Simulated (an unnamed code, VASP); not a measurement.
**One calculation of Si4C, two programs**

```
Si C
1.0
    -1.76375    1.76375   12.76735
     1.76375   -1.76375   12.76735
     1.76375    1.76375  -12.76735
Si C
8 2
Direct
  0.53903 0.03903 0.50000
  0.59684 0.59684 0.00000
  0.15316 0.65316 0.50000
  0.21097 0.21097 0.00000
  0.78903 0.78903 0.00000
  0.34684 0.84684 0.50000
  0.40316 0.40316 0.00000
  0.96097 0.46097 0.50000
  0.75000 0.25000 0.50000
  0.00000 0.00000 0.00000
```

Alike in both runs: task single point; functional PBE; k mesh 6 × 6 × 6; occupations gaussian, width 0.1 eV; collinear spin.

|  | VASP | unnamed code |
| --- | --- | --- |
| version | VASP 6.6.1 | unnamed code |
| potentials or method | VASP PAW PBE potentials, release 64 (Si, C) | scalar-relativistic, plane waves, PAW |
| plane-wave cutoff (eV) | 600 | 420 |
| valence electrons in the cell | 40 | 40 |

The unnamed code gave:

* gap on the k mesh at the Fermi level (eV): none
* pressure (GPa): 0.5
* traceless stress, the component that is largest in VASP (GPa): -0.24
* rms of the force components (eV/Å): 0.024
* net moment per atom (μB): 0.00

Problem. Which values does VASP return?

Solution. gap on the k mesh at the Fermi level (eV): none; pressure (GPa): 0.4; traceless stress, the component that is largest in VASP (GPa): -0.25; rms of the force components (eV/Å): 0.021; net moment per atom (μB): 0.00.

Atom by atom the forces differ by 0.005 eV/Å (rms over components). A gap of «none» marks a metal or a gap that the smearing closes. The unnamed code's warnings: seeded moment not kept.

The k mesh is coarse, so the values compare programs but aren't converged.

Time and hardware:

|  | VASP | unnamed code |
| --- | --- | --- |
| wall time | not given | 35 s |
| run on | 1 core | 1 thread |
| processor | Intel Xeon Platinum 8559C (Emerald Rapids) | Intel Xeon at 2.7 GHz |
| launch command | `mpirun -np 1 vasp_std > vasp.out` | `dft run input.yaml --threads 1 --pin off --max-ram 2560MiB --backend cpu --events-out ev --progress --plain --runs-dir out` |

Each run was timed once on a shared host, so it is rough. A run may also have computed things that aren't shown. The unnamed code was a development build.
